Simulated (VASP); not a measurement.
A run of VASP 6.6.1 is set up as follows.

INCAR

```
PREC = Accurate
ENCUT = 700
EDIFF = 1E-6
ISMEAR = 0
SIGMA = 0.2
LREAL = False
LASPH = True
NELM = 120
ALGO = Normal
ISIF = 2
LWAVE = False
LCHARG = False
GGA = PE
NBANDS = 42
GGA_COMPAT = False
```

KPOINTS

```
regular mesh
0
Gamma
  4 4 4
```

POSCAR

```
Be3Cd2O3
1.0
    4.7084735763      0.0000000000      0.0000000000
   -2.3542367882      4.0776577301      0.0000000000
    0.0000000000      0.0000000000      6.9578251835
Be Cd O
3 2 3
Direct
    0.3328274191      0.0000000000      0.0000000000
    0.0000000000      0.3328274191      0.0000000000
    0.6671725809      0.6671725809      0.0000000000
    0.6666666667      0.3333333333      0.5000000000
    0.3333333333      0.6666666667      0.5000000000
    0.3336927131      0.3336927131      0.0000000000
    0.6663072869      0.0000000000      0.0000000000
    0.0000000000      0.6663072869      0.0000000000
```

Potentials or basis: VASP PAW PBE potentials, release 64 (Be, Cd_sv_GW, O).

Launch:

```bash
$ cat potpaw_PBE.64/Be/POTCAR potpaw_PBE.64/Cd_sv_GW/POTCAR potpaw_PBE.64/O/POTCAR > POTCAR
$ mpirun -np 1 vasp_std > vasp.out
```

Q: What does it give for the largest force?

A: 0.004 eV/Å.

Q: What does it give for the band gap on the k mesh?

A: Zero (bands 32 and 33 overlap by 0.83 eV).

Q: Predict the pressure.

A: 0.1 GPa.

Forces in eV/Å, atoms in the order of the input:
```
Be   0.001  0.000  0.000
Be  -0.001  0.001  0.000
Be  -0.001 -0.001  0.000
Cd   0.000  0.000  0.000
Cd   0.000  0.000  0.000
O   -0.002 -0.003  0.000
O    0.004  0.000  0.000
O   -0.002  0.003  0.000
```

Caveat: the k points lie up to 0.39 Å⁻¹ apart, too coarse for converged energies and pressures of a metal.

Time and hardware: the PBE single point behind this (8 atoms in its input) needed 2.4 min of wall time on one MPI rank of AMD EPYC 7R13 (Zen 3). The host was shared, so the time is rough.
